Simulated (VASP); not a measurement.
Ba: single point with PBE

Crystal: Ba.

```
CELL_PARAMETERS angstrom
3.95491 0.00000 0.00000
0.00000 3.95491 0.00000
0.00000 0.00000 3.95491
ATOMIC_POSITIONS crystal
Ba 0.00000 0.00000 0.00000
```

This isn't the form of Ba at room conditions, which is bcc.

```
Program             : VASP 6.6.1
Task                : single point
Functional          : PBE
Potentials or basis : VASP PAW PBE potentials, release 64 (Ba_sv)
Cutoff              : 500 eV
k mesh              : 9 × 9 × 9
Occupations         : fermi-dirac, width 0.08 eV
Spin                : no spin polarisation
```

```yaml
Pressure: 0.1 GPa
```

Levels at points of the mesh, in eV from the Fermi level:
| k point | band 3 | band 4 | band 5 | band 6 | band 7 | band 8 |
| --- | --- | --- | --- | --- | --- | --- |
| (0.00, 0.00, 0.00) | -14.00 | -14.00 | -2.58 | 0.05 | 0.05 | 4.84 |

Wall time 11 s on 1 thread of AMD EPYC 7R13 Processor (Zen 3), on a shared host, peak memory 0.15 GiB.

Caveat: spin-orbit coupling is left out, which moves the levels of the heavy elements.
